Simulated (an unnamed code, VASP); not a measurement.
One calculation of InGaP2, two programs

```xyz
4
Lattice="-2.3522 2.8567 3.9673 2.3522 -2.8567 3.9673 2.3522 2.8567 -3.9673" Properties=species:S:1:pos:R:3 pbc="T T T"
In    2.3522    0.0000    0.0000
Ga    0.0000    0.0000    3.9673
P     0.0000    2.8567    1.0717
P     2.3522    0.0000    2.8957
```

Alike in both runs: functional PBE; k mesh 14 × 14 × 14; occupations gaussian, width 0.1 eV; no spin polarisation.

The unnamed code relaxed the structure, and its values are those at the end. VASP's run is a single point on that final structure, the one shown.

|  | VASP | unnamed code |
| --- | --- | --- |
| version | VASP 6.6.1 | unnamed code |
| potentials or method | VASP PAW PBE potentials, release 64 (In_d, Ga_d, P), cutoff 500 eV | scalar-relativistic, plane waves, PAW |
| valence electrons in the cell | 36 | 36 |

```csv
,VASP,unnamed code,unnamed code less VASP
gap on the k mesh at the Fermi level (eV),none,none,-
pressure (GPa),0.0,0.0,+0.05
rms of the force components (eV/Å),0.020,0.000,-0.0196
```

A gap of «none» marks a metal or a gap that the smearing closes.

Cost of the runs:

- unnamed code: 5.3 min of wall time on 1 thread of an Intel Xeon Platinum 8488C (Sapphire Rapids), started by `dft run input.yaml --threads 1 --pin off --max-ram 2560MiB --backend cpu --events-out ev --progress --plain --runs-dir out`.

Each time is that of a single run on a shared host, so it is rough. The unnamed code's time covers its whole relaxation, of 6 steps. The unnamed code was a development build.
